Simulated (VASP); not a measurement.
# KSr3Mg: single point with PBE

Crystal: KSr3Mg.

```
K Sr Mg
1.0
     7.83615    0.00000    0.00000
    -3.91807    6.78630    0.00000
     0.00000    0.00000    6.84388
K Sr Mg
1 3 1
Direct
  0.00000 0.00000 0.00000
  0.50000 0.00000 0.50000
  0.00000 0.50000 0.50000
  0.50000 0.50000 0.50000
  0.00000 0.00000 0.50000
```

The cell was generated, and may not be a known phase.

- Program: VASP 6.6.1
- Task: single point
- Functional: PBE
- Potentials or basis: VASP PAW PBE potentials, release 64 (K_sv, Sr_sv, Mg)
- Cutoff: 520 eV
- k mesh: 6 × 6 × 6
- Occupations: gaussian, width 0.1 eV
- Spin: no spin polarisation

```yaml
Pressure: 0.0 GPa
Band_gap_on_the_k_mesh: zero (an odd number of electrons rules out a gap without spin polarisation)
```

Levels at points of the mesh, in eV from the Fermi level:
```tsv
k point	band 18	band 19	band 20	band 21	band 22	band 23
(0.00, 0.00, 0.00)	-1.38	-0.04	-0.04	0.17	0.18	0.18
(0.50, 0.00, 0.00)	-2.11	-0.64	-0.63	0.28	0.40	0.81
(0.00, 0.00, 0.50)	-1.22	-0.99	0.12	0.12	0.26	0.26
(0.50, 0.00, 0.50)	-1.91	-0.66	-0.52	-0.31	-0.11	0.29
```

Run time: 20 min on 1 thread of Intel(R) Xeon(R) Platinum 8375C CPU @ 2.90GHz (Ice Lake), on a shared host, peak memory 0.65 GiB.
